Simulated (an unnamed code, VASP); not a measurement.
One calculation of Zr, two programs

```
Zr
1.0
     0.00000    6.17575    0.00000
    -5.34836   -3.08788    0.00000
     0.00000    0.00000   23.44951
Zr
12
Direct
  0.16667 0.33333 0.29851
  0.16667 0.83333 0.29851
  0.66667 0.33333 0.29851
  0.66667 0.83333 0.29851
  0.32966 0.66594 0.40578
  0.33333 0.16667 0.40797
  0.83406 0.66372 0.40578
  0.83628 0.17034 0.40578
  0.17136 0.33783 0.52161
  0.16217 0.83353 0.52161
  0.66647 0.32864 0.52161
  0.66667 0.83333 0.51546
```

Alike in both runs: task single point; functional PBE; dispersion D4; k mesh 6 × 6 × 1; occupations methfessel-paxton of order 1, width 0.1 eV; no spin polarisation.

|  | VASP | unnamed code |
| --- | --- | --- |
| version | VASP 6.6.1 | unnamed code |
| potentials or method | VASP PAW PBE potentials, release 64 (Zr_sv) | scalar-relativistic, plane waves, PAW |
| plane-wave cutoff (eV) | 400 | 420 |
| valence electrons in the cell | 144 | 144 |

```tsv
	VASP	unnamed code	unnamed code less VASP
gap on the k mesh at the Fermi level (eV)	none	none	-
rms of the force components (eV/Å)	0.163	0.163	0.0000
```

Atom by atom the forces differ by 0.001 eV/Å (rms over components). A gap of «none» marks a metal or a gap that the smearing closes. The unnamed code's warnings: xc potential rough in thin density.

How long it took:

|  | VASP | unnamed code |
| --- | --- | --- |
| wall time | not given | 43 s |
| run on | 1 core | 4 threads |
| processor | virtual AMD Turin | Intel Xeon at 2.5 GHz (Skylake/Cascade Lake) |
| launch command | `mpirun -np 1 vasp_std > vasp.out` | `dft run input.yaml --threads 4 --pin off --max-ram 11264MiB --backend cpu --events-out ev --progress --plain --runs-dir out` |

Each time is that of a single run on a shared host, so it is rough. A time includes anything else that the run computed. The unnamed code was a development build. These times show the scale of the cost.
